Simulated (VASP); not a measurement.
Crystal: Mn.

```
Mn
1.0
     1.97374    1.13954    0.77189
    -1.97374    1.13954    0.77189
     0.00000   -2.27908    0.77189
Mn
1
Direct
  0.50000 0.50000 0.50000
```

| Quantity | Value |
| --- | --- |
| Program | VASP 6.6.1 |
| Task | relaxation of cell and atoms |
| Functional | PBEsol |
| Potentials or basis | VASP PAW PBE potentials, release 64 (Mn_pv) |
| Cutoff | 500 eV |
| k mesh | 9 × 9 × 9 |
| Occupations | gaussian, width 0.1 eV |
| Spin | no spin polarisation |

At the start: pressure -0.9 GPa; volume 10.42 Å³/atom.

**Question.** How do energy, volume and symmetry change on relaxing?

**Answer.** Over 5 steps the energy falls by 8.8 meV/atom and the volume is 10.37 Å³/atom (-0.5 %); space group Im-3m (No. 229, to 0.05 Å).

Step by step:
```csv
step,energy change (eV),largest force (eV/Å),pressure (GPa),volume (Å³)
1,0.0000,0.0000,-0.91,10.42
2,-0.0080,0.0000,1.38,10.32
3,-0.0083,0.0000,2.21,10.30
4,-0.0070,0.0000,-3.72,10.50
5,-0.0088,0.0000,0.10,10.37
```

Final structure:
```
Mn
1.0
     1.94208    1.12126    0.79332
    -1.94208    1.12126    0.79332
     0.00000   -2.24252    0.79332
Mn
1
Direct
  0.50000 0.50000 0.50000
```

Caveat: the k points lie up to 0.36 Å⁻¹ apart in the final cell; the PAW data sets were made with another functional, which shifts forces and pressure a little; the run has no spin polarisation.

Cost: the PBEsol cell relaxation behind this took 27 s on one MPI rank of Intel Xeon Platinum 8259CL (Skylake/Cascade Lake). The command was `mpirun -np 1 vasp_std > vasp.out`. The host was shared with other jobs.
